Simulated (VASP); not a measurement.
# Hf (P6_3/mmc) in VASP: a series of runs, part 2 of 2

VASP 6.6.1. Earlier steps stand in the parts before.

### Step 3. Single point, PBE

This run uses another cell than the first one, of 26.43 Å³/atom.

INCAR

```
PREC     = Accurate       # precision mode
ENCUT    = 520            # plane-wave cutoff, eV
EDIFF    = 1E-6           # SCF threshold, eV
ISMEAR   = 0              # smearing method
SIGMA    = 0.1            # smearing width, eV
LREAL    = F              # projectors in reciprocal space
LASPH    = T              # aspherical terms in the spheres
NELM     = 100            # most SCF steps
ALGO     = Normal         # electronic algorithm
ISIF     = 2              # what is computed and relaxed
LWAVE    = F              # write WAVECAR
LCHARG   = F              # write CHGCAR
GGA      = PE             # functional
NBANDS   = 28             # bands
```

KPOINTS

```
regular mesh
0
Gamma
  6 6 2
```

POSCAR

```
Hf
1.0
    4.9933899351      0.0000000000      0.0000000000
   -2.4966949675      4.3244025348      0.0000000000
    0.0000000000      0.0000000000      4.8958623707
Hf
4
Direct
    0.0000000000      0.0000000000      0.2500000000
    0.0000000000      0.0000000000      0.7500000000
    0.3333333333      0.6666666667      0.7500000000
    0.6666666667      0.3333333333      0.2500000000
```

Potentials or basis: VASP PAW PBE potentials, release 64 (Hf_pv).

Run with:

```bash
$ cat potpaw_PBE.64/Hf_pv/POTCAR > POTCAR
$ mpirun -np 1 vasp_std > vasp.out
```

OUTCAR:

```text
PREC = Accurate
   ENCUT = 520
   EDIFF = 1E-6
   ISMEAR = 0
   LREAL = F
   LASPH = T
   NELM = 100
   ISIF = 2
   GGA = PE

 ion  position               nearest neighbor table
   1  0.000  0.000  0.250-   2 2.45   2 2.45   4 2.88   4 2.88   4 2.88   3 3.78   3 3.78   3 3.78
                             3 3.78   3 3.78   3 3.78
   2  0.000  0.000  0.750-   1 2.45   1 2.45   3 2.88   3 2.88   3 2.88   4 3.78   4 3.78   4 3.78
                             4 3.78   4 3.78   4 3.78
   3  0.333  0.667  0.750-   2 2.88   2 2.88   2 2.88   1 3.78   1 3.78   4 3.78   4 3.78   4 3.78
[... 629 lines left out ...]
  --------------------------------------------------------------------------------------
  -------------------------------------------------------------------------------------
  Total       -0.2481139     -0.2481139     -0.1389674     -0.0000000      0.0000000      0.0000000
  in kB       -3.7601991     -3.7601991     -2.1060691     -0.0000000      0.0000000      0.0000000
  external PRESSURE =      -3.2088224 kB  Pullay stress =       0.0000000 kB

 VOLUME and BASIS-vectors are now :
 -----------------------------------------------------------------------------
  energy-cutoff  :      520.00
  volume of cell :      105.72
      direct lattice vectors                 reciprocal lattice vectors
     4.993389935  0.000000000  0.000000000     0.200264753  0.115622909  0.000000000
    -2.496694967  4.324402535  0.000000000     0.000000000  0.231245818  0.000000000
     0.000000000  0.000000000  4.895862371     0.000000000  0.000000000  0.204254108

 POSITION                                       TOTAL-FORCE (eV/Angst)
 -----------------------------------------------------------------------------------
      0.00000      0.00000      1.22397         0.000000      0.000000      0.000000
      0.00000      0.00000      3.67190         0.000000      0.000000      0.000000
     -0.00000      2.88294      3.67190        -0.000000     -0.000000     -0.000000
      2.49669      1.44147      1.22397         0.000000     -0.000000     -0.000000
 -----------------------------------------------------------------------------------
    total drift:                                0.000000     -0.000000      0.000000

  FREE ENERGIE OF THE ION-ELECTRON SYSTEM (eV)
  ---------------------------------------------------
  free  energy   TOTEN  =       -34.4157182507 eV

  energy  without entropy=      -34.3852589596  energy(sigma->0) =      -34.40048861
```

stdout:

```text
POSCAR found type information on POSCAR Hf
 POSCAR found :  1 types and       4 ions
 scaLAPACK will be used
 LDA part: xc-table for (Slater+PW92), standard interpolation
 POSCAR, INCAR and KPOINTS ok, starting setup
 FFT: planning ... GRIDC
 FFT: planning ... GRID_SOFT
 FFT: planning ... GRID
 WAVECAR not read
 entering main loop
```

Run time: 22 s. Hardware: 1 thread of Intel Xeon 6975P-C (Granite Rapids), shared host; peak memory 0.23 GiB.

What came out:

| Property | Result |
| --- | --- |
| Free energy | -34.4157 eV |
| Pressure | -0.3 GPa |
| Band gap on the k mesh | zero (bands 20 and 21 overlap by 0.90 eV) |

Levels at points of the mesh, in eV from the Fermi level:
```
           k point  band 17  band 18  band 19  band 20  band 21  band 22  band 23  band 24
(0.00, 0.00, 0.00)    -1.92    -0.45    -0.45     0.08     0.08     0.56     0.56     1.62
(0.50, 0.00, 0.00)    -2.22    -1.39    -0.55    -0.12     0.03     0.40     0.41     0.69
(0.00, 0.00, 0.50)    -1.10    -1.10     0.66     0.66     0.66     0.66     1.34     1.34
(0.50, 0.00, 0.50)    -1.06    -1.06    -0.93    -0.93    -0.04    -0.04     1.36     1.36
```

Caveat: the k points lie up to 0.64 Å⁻¹ apart, too coarse for converged energies and pressures of a metal; spin-orbit coupling is left out, which moves the levels of the heavy elements.

### Step 4. Single point, PBE

This run uses another cell than the first one, of 27.04 Å³/atom.

INCAR

```
SYSTEM = Hf
PREC = Accurate
ENCUT = 520
EDIFF = 1E-7
ISMEAR = 0
SIGMA = 0.1
LREAL = .FALSE.
LASPH = .TRUE.
NELM = 80
ALGO = Normal
ISIF = 2
LWAVE = .FALSE.
LCHARG = .FALSE.
GGA = PE
NBANDS = 28
```

KPOINTS

```
regular mesh
0
G
  6 6 4
  0 0 0
```

POSCAR

```
Hf
1.0
    4.9879607154      0.0000000000      0.0000000000
   -2.4939803577      4.3197006926      0.0000000000
    0.0000000000      0.0000000000      5.0205427926
Hf
4
Direct
    0.0000000000      0.0000000000      0.2500000000
    0.0000000000      0.0000000000      0.7500000000
    0.3333333333      0.6666666667      0.7500000000
    0.6666666667      0.3333333333      0.2500000000
```

Run with:

```bash
$ cat potpaw_PBE.64/Hf_pv/POTCAR > POTCAR
$ mpirun -np 1 vasp_std > vasp.out
```

It took 42 s on 1 thread of Intel Xeon 6975P-C (Granite Rapids), shared host; peak memory 0.26 GiB.

Results (log left out):

- Free energy: -34.1443 eV
- Pressure: -0.4 GPa
- Band gap on the k mesh: zero (bands 20 and 21 overlap by 1.04 eV)

Stress tensor (GPa, compression positive):
```
-0.39  0.00  0.00
 0.00 -0.39  0.00
 0.00  0.00 -0.54
```

Levels at points of the mesh, in eV from the Fermi level:
| k point | band 17 | band 18 | band 19 | band 20 | band 21 | band 22 | band 23 | band 24 |
| --- | --- | --- | --- | --- | --- | --- | --- | --- |
| (0.00, 0.00, 0.00) | -1.57 | -0.31 | -0.31 | 0.13 | 0.13 | 0.55 | 0.55 | 1.43 |
| (0.50, 0.00, 0.00) | -1.94 | -0.98 | -0.44 | -0.17 | -0.03 | 0.40 | 0.41 | 0.58 |
| (0.00, 0.00, 0.50) | -0.97 | -0.97 | 0.78 | 0.78 | 0.78 | 0.78 | 1.20 | 1.20 |
| (0.50, 0.00, 0.50) | -1.03 | -1.03 | -0.82 | -0.82 | 0.01 | 0.01 | 1.25 | 1.25 |

Caveat: spin-orbit coupling is left out, which moves the levels of the heavy elements.

### Step 5. Relaxation of cell and atoms, PBE

INCAR

```
SYSTEM = Hf
ALGO = Fast ; EDIFF = 1E-7
EDIFFG = -0.04 ; ENCUT = 600
GGA = PE ; IBRION = 2
ISIF = 3 ; ISMEAR = 0
LASPH = .True. ; LCHARG = .False.
LREAL = .False. ; LWAVE = .False.
NELM = 100 ; NSW = 90
PREC = Accurate ; SIGMA = 0.1
```

KPOINTS

```
k-points
0
Gamma
  6 6 2
  0 0 0
```

POSCAR

```
Hf
1.0
    3.4397864804      0.0000000000      0.0000000000
   -1.7198932402      2.9789424756      0.0000000000
    0.0000000000      0.0000000000      9.3685241541
Hf
4
Direct
    0.0000000000      0.0000000000      0.2500000000
    0.0000000000      0.0000000000      0.7500000000
    0.3333333333      0.6666666667      0.7500000000
    0.6666666667      0.3333333333      0.2500000000
```

Run with:

```bash
$ cat potpaw_PBE.64/Hf_pv/POTCAR > POTCAR
$ mpirun -np 1 vasp_std > vasp.out
```

Wall time 18 min (1 thread of Intel Xeon 6975P-C (Granite Rapids), shared host); peak memory 0.27 GiB.

Results (log left out):

```yaml
Free_energy: -34.3856 eV
Relaxed_volume: 26.27 Å³/atom
Relaxed_cell: a = 4.979 Å, b = 4.979 Å, c = 4.893 Å, α = 90.00°, β = 90.00°, γ = 120.00°
Space_group_after_relaxing_to_0.1_Å: P6_3/mmc (No. 194)
Pressure_after_relaxing: 0.0 GPa
Band_gap_on_the_k_mesh: zero (bands 20 and 21 overlap by 0.91 eV)
```

Final structure:
```
Hf
1.0
     4.97914    0.00000    0.00000
    -2.48957    4.31206    0.00000
     0.00000    0.00000    4.89329
Hf
4
Cartesian
  0.0000 0.0000 1.2233
  0.0000 0.0000 3.6700
  0.0000 2.8747 3.6700
  2.4896 1.4374 1.2233
```

Levels at points of the mesh, in eV from the Fermi level:
```tsv
k point	band 16	band 17	band 18	band 19	band 20	band 21	band 22	band 23	band 24
(0.00, 0.00, 0.00)	-1.94	-1.94	-0.45	-0.45	0.09	0.09	0.56	0.56	1.64
(0.50, 0.00, 0.00)	-2.55	-2.24	-1.39	-0.55	-0.13	0.03	0.41	0.70	2.57
(0.00, 0.00, 0.50)	-1.10	-1.10	-1.10	0.68	0.68	0.68	0.68	1.34	1.34
(0.50, 0.00, 0.50)	-1.64	-1.06	-1.06	-0.94	-0.94	-0.04	-0.04	1.36	1.36
```

Caveat: a cell axis changed by over 15 % at a fixed basis, so the end point is rough; spin-orbit coupling is left out, which moves the levels of the heavy elements.

### Step 6. The runs side by side

| task | cell | k mesh | cutoff (eV) | gap on the mesh (eV) | pressure (GPa) |
| --- | --- | --- | --- | --- | --- |
| single point | a = 3.440, b = 3.440, c = 9.369 Å, angles 90.0, 90.0, 120.0°, 4 atoms | 6 × 6 × 2 | 520 | none | 93.6 |
| single point | a = 4.993, b = 4.993, c = 4.896 Å, angles 90.0, 90.0, 120.0°, 4 atoms | 6 × 6 × 2 | 520 | none | -0.3 |
| single point | a = 4.988, b = 4.988, c = 5.021 Å, angles 90.0, 90.0, 120.0°, 4 atoms | 6 × 6 × 4 | 520 | none | -0.4 |
| relaxation of cell and atoms | relaxed from a = 3.440, b = 3.440, c = 9.369 Å, angles 90.0, 90.0, 120.0°, 4 atoms | 6 × 6 × 2 | 600 | none | 0.0 |

Alike in all rows: level PBE; potentials or basis VASP PAW PBE potentials, release 64 (Hf_pv); no spin polarisation; smearing gaussian 0.1 eV.

Caveats: some runs use coarse meshes; spin-orbit coupling is left out, which moves the levels of the heavy elements; atoms lie so close that the PAW spheres overlap strongly, which falsifies energies and pressures (at least some runs); the stress differs along the axes, from -8 to 144 GPa (at least some runs); a cell axis changed by over 15 % at a fixed basis, so the end point is rough (at least some runs).

Total energies depend on the potentials used, so only differences within one code and one set of settings carry meaning.
